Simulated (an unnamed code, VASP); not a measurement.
## GdMn3 in VASP and in the unnamed code

INCAR

```
SYSTEM = GdMn3
PREC     = Accurate       ! precision mode
ENCUT    = 520            ! plane-wave cutoff, eV
EDIFF    = 1E-7           ! SCF threshold, eV
ISMEAR   = 0              ! smearing method
SIGMA    = 0.05           ! smearing width, eV
LREAL    = .False.        ! projectors in reciprocal space
LASPH    = .True.         ! aspherical terms in the spheres
NELM     = 150            ! most SCF steps
ALGO     = Normal         ! electronic algorithm
ISIF     = 2              ! what is computed and relaxed
LWAVE    = .False.        ! write WAVECAR
LCHARG   = .False.        ! write CHGCAR
ISPIN    = 2              ! spin polarisation
MAGMOM   = 8.03 -3.79 -3.79 -3.79 ! initial moments
LORBIT   = 11             ! projections on sites
LMAXMIX  = 6              ! l up to which the mixer works
LDAU     = .True.         ! DFT+U
LDAUTYPE = 2            
LDAUL    = 3 -1           ! shell
LDAUU    = 6 0            ! U, eV
LDAUJ    = 0 0          
LDAUPRINT= 1            
GGA      = PE             ! functional
NBANDS   = 40             ! bands
```

KPOINTS

```
regular mesh
0
Gamma
  8 8 8
  0 0 0
```

The input POSCAR:

```
GdMn3
1.0
    4.2247922405      0.0000000000      0.0000000000
    0.0000000000      4.2247922405      0.0000000000
    0.0000000000      0.0000000000      4.2247922405
Gd Mn
1 3
Direct
    0.0000000000      0.0000000000      0.0000000000
    0.0000000000      0.5000000000      0.5000000000
    0.5000000000      0.5000000000      0.0000000000
    0.5000000000      0.0000000000      0.5000000000
```

Input for the unnamed code:

```yaml
crystal:
  lattice:
    - [4.2247922405, 0.0, 0.0]
    - [0.0, 4.2247922405, 0.0]
    - [0.0, 0.0, 4.2247922405]
  atoms:
    - { symbol: Gd, position: [0.0, 0.0, 0.0], spin: 8.0 }
    - { symbol: Mn, position: [0.0, 0.5, 0.5], spin: -3.76 }
    - { symbol: Mn, position: [0.5, 0.5, 0.0], spin: -3.76 }
    - { symbol: Mn, position: [0.5, 0.0, 0.5], spin: -3.76 }
basis:
  ecutwfc: 420
  ecutrho_ratio: 4
kpoints:
  mp_grid: { grid: [8, 8, 8] }
hamiltonian:
  xc: pbe
  hubbard:
    sites:
      - { species: Gd, l: f, u_eff: 6.0, starting_ns: start.occupation_matrices }
    ns_hold: { iters: 6 }
scf:
  occupations: { method: gaussian, width: 0.05 }
  lower_state_search: "off"
output:
  forces: true
  stress: true
  eigenvalues: true
  populations: true
  hubbard: { sites: [{ species: Gd, l: f }] }
magnetization:
  spin_polarized: true
```

Alike in both runs: task single point; functional PBE; k mesh 8 × 8 × 8; occupations gaussian, width 0.05 eV; collinear spin; Hubbard terms Gd f U = 6.0 eV.

|  | VASP | unnamed code |
| --- | --- | --- |
| version | VASP 6.6.1 | unnamed code |
| potentials or method | VASP PAW PBE potentials, release 64 (Gd, Mn_pv) | scalar-relativistic, plane waves, PAW |
| plane-wave cutoff (eV) | 520 | 420 |
| valence electrons in the cell | 57 | 63 |

```tsv
	VASP	unnamed code	unnamed code less VASP
gap on the k mesh at the Fermi level (eV)	none	none	-
pressure (GPa)	-4.7	-4.8	-0.16
net moment per atom (μB)	0.70	0.70	0.000
size of the moment on the site where the two differ most (μB)	7.11	7.30	+0.196
```

Site moments also hang on the region over which each program counts them. The programs project onto different local orbitals, so the same U acts differently, and such runs can settle in different states. A gap of «none» marks a metal or a gap that the smearing closes. VASP's potentials hold 57 valence electrons a cell and the unnamed code's 63, so a difference there can come from the potentials and not from the codes. The unnamed code's warnings: filled band counts differ across k points.

Spin-orbit coupling is off throughout.

How long it took:

- unnamed code: 12 s of wall time on 2 threads of an Arm Neoverse V2, started by `dft run input.yaml --threads 2 --pin off --max-ram 2662MiB --backend cpu --events-out ev --progress --plain --runs-dir out`.

Each run was timed once on a shared host, so it is rough. A time includes anything else that the run computed. The unnamed code was a development build. These times show the scale of the cost.
